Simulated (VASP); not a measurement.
# AcTe (Fm-3m) in VASP: a series of runs

Runs on AcTe. Level: PBEsol. Tasks: single point.

Program: VASP 6.6.1. These are calculated values, not measurements. Logs are shortened: lines on timing, memory, paths and dates and some standing lists are left out, and cuts for length are marked.

### 1 The cell of the first run

The structure is cubic, space group Fm-3m (No. 225). Conventional cell: a = 7.023 Å, b = 7.023 Å, c = 7.023 Å, α = 90.00°, β = 90.00°, γ = 90.00°. Ac (site symmetry m-3m) has 6 Te at 3.51 Å within 4.6 Å. Within 4.6 Å of Te (site symmetry m-3m) lie 6 Ac at 3.51 Å.

### 2 Single point, PBEsol (43.30 Å³/atom)

File INCAR:

```
  ALGO = Normal
  EDIFF = 1E-6
  ENCUT = 500
  GGA = PS
  GGA_COMPAT = F
  ISIF = 2
  ISMEAR = 0
  LASPH = T
  LCHARG = F
  LMAXMIX = 6
  LREAL = F
  LWAVE = F
  NBANDS = 16
  NELM = 200
  PREC = Accurate
  SIGMA = 0.05
```

File KPOINTS:

```
k-points
0
Gamma
  6 6 6
```

File POSCAR:

```
AcTe
1.0
    0.0000000000      3.5116169312      3.5116169312
    3.5116169312      0.0000000000      3.5116169312
    3.5116169312      3.5116169312      0.0000000000
Ac Te
1 1
Direct
    0.5000000000      0.5000000000      0.5000000000
    0.0000000000      0.0000000000      0.0000000000
```

Potentials or basis: VASP PAW PBE potentials, release 64 (Ac, Te).

The run is started by

```sh
$ cat potpaw_PBE.64/Ac/POTCAR potpaw_PBE.64/Te/POTCAR > POTCAR
$ mpirun -np 1 vasp_std > vasp.out
```

OUTCAR:

```text
EDIFF = 1E-6
   ENCUT = 500
   GGA = PS
   ISIF = 2
   ISMEAR = 0
   LASPH = T
   LREAL = F
   NELM = 200
   PREC = Accurate

 ion  position               nearest neighbor table
   1  0.500  0.500  0.500-   2 3.51   2 3.51   2 3.51   2 3.51   2 3.51   2 3.51
   2  0.000  0.000  0.000-   1 3.51   1 3.51   1 3.51   1 3.51   1 3.51   1 3.51

  LATTYP: Found a face centered cubic cell.
 ALAT       =     7.0232338624

  Lattice vectors:

 A1 = (   0.0000000000,   3.5116169312,   3.5116169312)
 A2 = (   3.5116169312,   0.0000000000,   3.5116169312)
 A3 = (   3.5116169312,   3.5116169312,   0.0000000000)

Analysis of symmetry for initial positions (statically):
=====================================================================
 Subroutine PRICEL returns:
 Original cell was already a primitive cell.

 Routine SETGRP: Setting up the symmetry group for a
 face centered cubic supercell.

 Subroutine GETGRP returns: Found 48 space group operations
 (whereof 48 operations were pure point group operations)
 out of a pool of 48 trial point group operations.

The static configuration has the point symmetry O_h .

Analysis of symmetry for dynamics (positions and initial velocities):
=====================================================================
 Subroutine PRICEL returns:
 Original cell was already a primitive cell.

 Routine SETGRP: Setting up the symmetry group for a
 face centered cubic supercell.

 Subroutine GETGRP returns: Found 48 space group operations
 (whereof 48 operations were pure point group operations)
 out of a pool of 48 trial point group operations.

The dynamic configuration has the point symmetry O_h .

 Subroutine INISYM returns: Found 48 space group operations
 (whereof 48 operations are pure point group operations),
 and found     1 'primitive' translations

----------------------------------------------------------------------------------------

                                     Primitive cell

  volume of cell :      86.6067

  direct lattice vectors                    reciprocal lattice vectors
     0.000000000  3.511616931  3.511616931    -0.142384551  0.142384551  0.142384551
     3.511616931  0.000000000  3.511616931     0.142384551 -0.142384551  0.142384551
     3.511616931  3.511616931  0.000000000     0.142384551  0.142384551 -0.142384551

  length of vectors
     4.966176290  4.966176290  4.966176290     0.246617277  0.246617277  0.246617277

  position of ions in fractional coordinates (direct lattice)
     0.500000000  0.500000000  0.500000000
     0.000000000  0.000000000  0.000000000

  ion indices of the primitive-cell ions
   primitive index   ion index
                 1           1
                 2           2

----------------------------------------------------------------------------------------

 KPOINTS: k-points

Automatic generation of k-mesh.
 Grid dimensions read from file:
 generate k-points for:    6    6    6

 Generating k-lattice:

  Cartesian coordinates                     Fractional coordinates (reciprocal lattice)
    -0.023730758  0.023730758  0.023730758     0.166666667  0.000000000  0.000000000
     0.023730758 -0.023730758  0.023730758     0.000000000  0.166666667  0.000000000
     0.023730758  0.023730758 -0.023730758     0.000000000  0.000000000  0.166666667

  Length of vectors
     0.041102879  0.041102879  0.041102879

  Shift w.r.t. Gamma in fractional coordinates (k-lattice)
     0.000000000  0.000000000  0.000000000

 Subroutine IBZKPT returns following result:
 ===========================================

 Found     16 irreducible k-points:

 Following reciprocal coordinates:
            Coordinates               Weight
  0.000000  0.000000  0.000000      1.000000
  0.166667  0.000000  0.000000      8.000000
  0.333333  0.000000  0.000000      8.000000
  0.500000  0.000000  0.000000      4.000000
  0.166667  0.166667  0.000000      6.000000
  0.333333  0.166667  0.000000     24.000000
[... 8 lines left out ...]
 -0.333333  0.333333  0.166667     24.000000
 -0.333333  0.500000  0.166667     12.000000
   k-points           NKPTS =     16   k-points in BZ     NKDIM =     16   number of bands    NBANDS=     16
   number of dos      NEDOS =    301   number of ions     NIONS =      2
   total plane-waves  NPLWV =  46656
   dimension x,y,z NGX =    36 NGY =   36 NGZ =   36
   dimension x,y,z NGXF=    72 NGYF=   72 NGZF=   72
   ions per type =               1   1
   NGX,Y,Z   is equivalent  to a cutoff of  12.05, 12.05, 12.05 a.u.
   NGXF,Y,Z  is equivalent  to a cutoff of  24.10, 24.10, 24.10 a.u.
 SYSTEM =  unknown system
   PREC   = accura    normal or accurate (medium, high low for compatibility)
   ISTART =      0    job   : 0-new  1-cont  2-samecut
   ICHARG =      2    charge: 1-file 2-atom 10-const
   ISPIN  =      1    spin polarized calculation?
   LNONCOLLINEAR =      F non collinear calculations
   LSORBIT =      F    spin-orbit coupling
   LASPH  =      T    aspherical Exc in radial PAW
   ENCUT  =  500.0 eV  36.75 Ry    6.06 a.u.   9.05  9.05  9.05*2*pi/ulx,y,z
   NELM   =    200;   NELMIN=  2; NELMDL= -5     # of ELM steps
   EDIFF  = 0.1E-05   stopping-criterion for ELM
   LREAL  =      F    real-space projection
   EDIFFG = 0.1E-04   stopping-criterion for IOM
   NSW    =      0    number of steps for IOM
   IBRION =     -1    ionic relax: 0-MD 1-quasi-New 2-CG
   NFREE  =      0    steps in history (QN), initial steepest desc. (CG)
   ISIF   =      2    stress and relaxation
   ISYM   =      2    0-nonsym 1-usesym 2-fastsym
   POTIM  = 0.5000    time-step for ionic-motion
   TEBEG  =    0.0;   TEEND  =   0.0 temperature during run
   PSTRESS=    0.0 pullay stress
   NELECT =      17.0000    total number of electrons
   NUPDOWN=      -1.0000    fix difference up-down
   EMIN   =  10.00;   EMAX   =-10.00  energy-range for DOS
   EFERMI =   0.00;   METHOD = LEGACY
   ISMEAR =     0;   SIGMA  =   0.05  broadening in eV -4-tet -1-fermi 0-gaus
   EFERMI_NEDOS =   21; number of points for ismear=-14 and -15
   IALGO  =     38    algorithm
   IMIX   =      4    mixing-type and parameters
     AMIX     =   0.40;   BMIX     =  1.00
     AMIX_MAG =   1.60;   BMIX_MAG =  1.00
  volume/ion in A,a.u.               =      43.30       292.23
  Fermi-wavevector in a.u.,A,eV,Ry     =   0.951424  1.797930 12.316092  0.905207
  Thomas-Fermi vector in A             =   2.079893
   LORBIT       =      0    0 simple, 1 ext, 2 COOP (PROOUT), +10 PAW based schemes
   GGA     = PS    functional components
   LHFCALC =     F    Hartree Fock is set to
   AEXX    =    0.0000 exact exchange contribution
   IVDW    =     0    specifies the selected vdW correction
   LEPSILON=     F    determine dielectric tensor
   LRPA    =     F    only Hartree local field effects (RPA)
 non-spin polarized calculation
 Gauss-broadening in eV      SIGMA  =   0.05
  energy-cutoff  :      500.00
  volume of cell :       86.61
 maximum number of plane-waves:      2215
   NGX = 19   NGY = 19   NGZ = 19

 number of electron      16.9999998 magnetization

 Free energy of the ion-electron system (eV)
  ---------------------------------------------------
  ext. energy  EPLUGINS =         0.00000000
  ---------------------------------------------------
  free energy    TOTEN  =       -10.68064080 eV

  energy without entropy =      -10.67994736  energy(sigma->0) =      -10.68029408

 E-fermi :   6.0308     XC(G=0):  -8.9312

 val. band max:        5.9818424997   @ k =   0.1667   0.0000   0.0000
 cond. band min:       6.0578309879   @ k =   0.0000   0.0000   0.0000
 fundamental gap:      0.0759884882
 Fermi energy:         6.0307620116

 k-point     1 :       0.0000    0.0000    0.0000
  band No.  band energies     occupation
      1     -30.7343      2.00000
      2     -10.3229      2.00000
      3     -10.3229      2.00000
      4     -10.3229      2.00000
      5      -6.0914      2.00000
      6       3.3915      2.00000
[... 8 lines left out ...]
     15       8.4935      0.00000
     16      10.2108      0.00000

 k-point     2 :       0.1667    0.0000    0.0000
  band No.  band energies     occupation
      1     -30.7332      2.00000
      2     -10.4022      2.00000
      3     -10.3261      2.00000
      4     -10.3261      2.00000
      5      -5.9207      2.00000
      6       2.4685      2.00000
[... 8 lines left out ...]
     15       9.0131      0.00000
     16      10.1021      0.00000

 k-point     3 :       0.3333    0.0000    0.0000
  band No.  band energies     occupation
      1     -30.7309      2.00000
      2     -10.5482      2.00000
      3     -10.3325      2.00000
      4     -10.3325      2.00000
      5      -5.5761      2.00000
      6       1.3882      2.00000
[... 8 lines left out ...]
     15       9.5670      0.00000
     16       9.5949      0.00000

 k-point     4 :       0.5000    0.0000    0.0000
  band No.  band energies     occupation
      1     -30.7298      2.00000
      2     -10.6160      2.00000
      3     -10.3357      2.00000
      4     -10.3357      2.00000
      5      -5.3993      2.00000
      6       0.9669      2.00000
[... 8 lines left out ...]
     15       9.7384      0.00000
     16       9.7384      0.00000

 k-point     5 :       0.1667    0.1667    0.0000
  band No.  band energies     occupation
      1     -30.7328      2.00000
      2     -10.3938      2.00000
      3     -10.3409      2.00000
      4     -10.3409      2.00000
      5      -5.9009      2.00000
      6       2.1697      2.00000
[... 8 lines left out ...]
     15       9.1099      0.00000
     16      10.0843      0.00000

 k-point     6 :       0.3333    0.1667    0.0000
  band No.  band energies     occupation
      1     -30.7309      2.00000
      2     -10.4932      2.00000
      3     -10.3532      2.00000
      4     -10.3499      2.00000
      5      -5.6954      2.00000
      6       1.6537      2.00000
[... 8 lines left out ...]
     15       9.6170      0.00000
     16       9.7150      0.00000

 k-point     7 :       0.5000    0.1667    0.0000
  band No.  band energies     occupation
      1     -30.7294      2.00000
      2     -10.5726      2.00000
      3     -10.3683      2.00000
      4     -10.3508      2.00000
      5      -5.5077      2.00000
      6       1.3137      2.00000
[... 8 lines left out ...]
     15       9.3302      0.00000
     16       9.7268      0.00000

 k-point     8 :      -0.3333    0.1667    0.0000
  band No.  band energies     occupation
      1     -30.7297      2.00000
      2     -10.5571      2.00000
      3     -10.3800      2.00000
      4     -10.3360      2.00000
      5      -5.5220      2.00000
      6       1.3012      2.00000
[... 8 lines left out ...]
     15       9.6970      0.00000
     16       9.7267      0.00000

 k-point     9 :      -0.1667    0.1667    0.0000
  band No.  band energies     occupation
      1     -30.7317      2.00000
      2     -10.4719      2.00000
      3     -10.3611      2.00000
      4     -10.3237      2.00000
      5      -5.7296      2.00000
      6       1.7730      2.00000
[... 8 lines left out ...]
     15       9.5061      0.00000
     16       9.5648      0.00000

 k-point    10 :       0.3333    0.3333    0.0000
  band No.  band energies     occupation
      1     -30.7297      2.00000
      2     -10.4812      2.00000
      3     -10.3771      2.00000
      4     -10.3771      2.00000
      5      -5.7669      2.00000
      6       1.8529      2.00000
[... 8 lines left out ...]
     15       9.7017      0.00000
     16       9.8166      0.00000

 k-point    11 :       0.5000    0.3333    0.0000
  band No.  band energies     occupation
      1     -30.7286      2.00000
      2     -10.5005      2.00000
      3     -10.4130      2.00000
      4     -10.3805      2.00000
      5      -5.7214      2.00000
      6       2.0927      2.00000
[... 8 lines left out ...]
     15       9.4070      0.00000
     16       9.4942      0.00000

 k-point    12 :      -0.3333    0.3333    0.0000
  band No.  band energies     occupation
      1     -30.7286      2.00000
      2     -10.5040      2.00000
      3     -10.4506      2.00000
      4     -10.3601      2.00000
      5      -5.5964      2.00000
      6       1.6960      2.00000
[... 8 lines left out ...]
     15       9.8013      0.00000
     16       9.8779      0.00000

 k-point    13 :       0.5000    0.5000    0.0000
  band No.  band energies     occupation
      1     -30.7282      2.00000
      2     -10.5014      2.00000
      3     -10.3953      2.00000
      4     -10.3953      2.00000
      5      -5.8275      2.00000
      6       2.3763      2.00000
[... 8 lines left out ...]
     15       9.1402      0.00000
     16       9.4165      0.00000

 k-point    14 :       0.5000    0.3333    0.1667
  band No.  band energies     occupation
      1     -30.7294      2.00000
      2     -10.5137      2.00000
      3     -10.4016      2.00000
      4     -10.3599      2.00000
      5      -5.6287      2.00000
      6       1.6450      2.00000
[... 8 lines left out ...]
     15       9.7204      0.00000
     16       9.7969      0.00000

 k-point    15 :      -0.3333    0.3333    0.1667
  band No.  band energies     occupation
      1     -30.7286      2.00000
      2     -10.5173      2.00000
      3     -10.4208      2.00000
      4     -10.3765      2.00000
      5      -5.5963      2.00000
      6       1.7030      2.00000
[... 8 lines left out ...]
     15       9.8239      0.00000
     16       9.8886      0.00000

 k-point    16 :      -0.3333    0.5000    0.1667
  band No.  band energies     occupation
      1     -30.7282      2.00000
      2     -10.4750      2.00000
      3     -10.4219      2.00000
      4     -10.4181      2.00000
      5      -5.7033      2.00000
      6       2.2429      2.00000
[... 8 lines left out ...]
     15       9.3780      0.00000
     16       9.5452      0.00000

------------------------ aborting loop because EDIFF is reached ----------------------------------------

  FORCE on cell =-STRESS in cart. coord.  units (eV):
  Direction    XX          YY          ZZ          XY          YZ          ZX
  --------------------------------------------------------------------------------------
  -------------------------------------------------------------------------------------
  Total       -3.8061588     -3.8061588     -3.8061588      0.0000000      0.0000000     -0.0000000
  in kB      -70.4119040    -70.4119040    -70.4119040      0.0000000      0.0000000     -0.0000000
  external PRESSURE =     -70.4119040 kB  Pullay stress =       0.0000000 kB

 VOLUME and BASIS-vectors are now :
 -----------------------------------------------------------------------------
  energy-cutoff  :      500.00
  volume of cell :       86.61
      direct lattice vectors                 reciprocal lattice vectors
     0.000000000  3.511616931  3.511616931    -0.142384551  0.142384551  0.142384551
     3.511616931  0.000000000  3.511616931     0.142384551 -0.142384551  0.142384551
     3.511616931  3.511616931  0.000000000     0.142384551  0.142384551 -0.142384551

 POSITION                                       TOTAL-FORCE (eV/Angst)
 -----------------------------------------------------------------------------------
      3.51162      3.51162      3.51162        -0.000000     -0.000000     -0.000000
      0.00000      0.00000      0.00000         0.000000      0.000000      0.000000
 -----------------------------------------------------------------------------------
    total drift:                                0.000000      0.000000      0.000000

  FREE ENERGIE OF THE ION-ELECTRON SYSTEM (eV)
  ---------------------------------------------------
  free  energy   TOTEN  =       -10.6806407981 eV

  energy  without entropy=      -10.6799473586  energy(sigma->0) =      -10.68029408
```

It took 14 s on 1 thread of Intel Xeon 6975P-C (Granite Rapids), shared host; peak memory 0.21 GiB.

What came out:

```
Free energy            : -10.6806 eV
Pressure               : -7.0 GPa
Band gap on the k mesh : zero (an odd number of electrons rules out a gap without spin polarisation)
```

Levels at points of the mesh, in eV from the Fermi level:
| k point | band 5 | band 6 | band 7 | band 8 | band 9 | band 10 | band 11 | band 12 | band 13 | band 14 |
| --- | --- | --- | --- | --- | --- | --- | --- | --- | --- | --- |
| (0.00, 0.00, 0.00) | -12.12 | -2.64 | -2.64 | -2.64 | -0.50 | 0.03 | 0.03 | 0.03 | 0.65 | 0.65 |
| (0.50, 0.00, 0.00) | -11.43 | -5.06 | -3.74 | -3.74 | 1.12 | 1.83 | 2.00 | 2.00 | 2.74 | 2.74 |
| (0.50, 0.50, 0.00) | -11.86 | -3.65 | -2.96 | -2.96 | -1.36 | 0.93 | 1.57 | 2.67 | 2.90 | 2.90 |

Caveat: the cell stands under tension; the PAW data sets were made with another functional, which shifts forces and pressure a little; spin-orbit coupling is left out, which moves the levels of the heavy elements; an odd number of electrons without spin polarisation forces a metal; a magnetic or distorted state may lie lower.

(Part 1 of 2 ends here.)

The gap in the log of VASP goes by the Fermi energy; the results here count the filled bands.